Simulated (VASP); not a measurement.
A run of VASP 6.6.1 is set up as follows.

File INCAR:

```
ALGO = Normal ; EDIFF = 1E-6
ENCUT = 600 ; GGA_COMPAT = F
ISIF = 2 ; ISMEAR = 1
LASPH = T ; LCHARG = F
LREAL = F ; LWAVE = F
NBANDS = 11 ; NELM = 120
PREC = Accurate ; SIGMA = 0.4
```

File KPOINTS:

```
k-points
0
Gamma
  12 12 12
```

Contents of POSCAR:

```
C
1.0
    0.0000000000      1.8168387500      1.8168387500
    1.7834000000      0.0334387500      1.7834000000
    1.7834000000      1.7834000000      0.0334387500
C
2
Direct
    0.5000000000      0.5000000000      0.5000000000
    0.7500000000      0.7500000000      0.7500000000
```

Potentials or basis: VASP PAW LDA potentials, release 64 (C).

The run is started by

```console
$ cat potpaw_LDA.64/C/POTCAR > POTCAR
$ mpirun -np 1 vasp_std > vasp.out
```

(1) Predict the band gap on the k mesh.

(2) Estimate the largest force.

(3) Estimate the pressure.

Results:

(1) 3.92 eV (least direct gap 4.96 eV).

(2) 0.107 eV/Å.

(3) -11.7 GPa.

Caveat: the cell differs from its parent crystal (strain +0.0375 x Voigt [0, 0, 0, 1, 0, 0]); the cell stands under tension.

The LDA single point behind this (2 atoms in its input) took 16 s (wall time) on one MPI rank of Intel Xeon 8481C. The host was shared with other jobs.
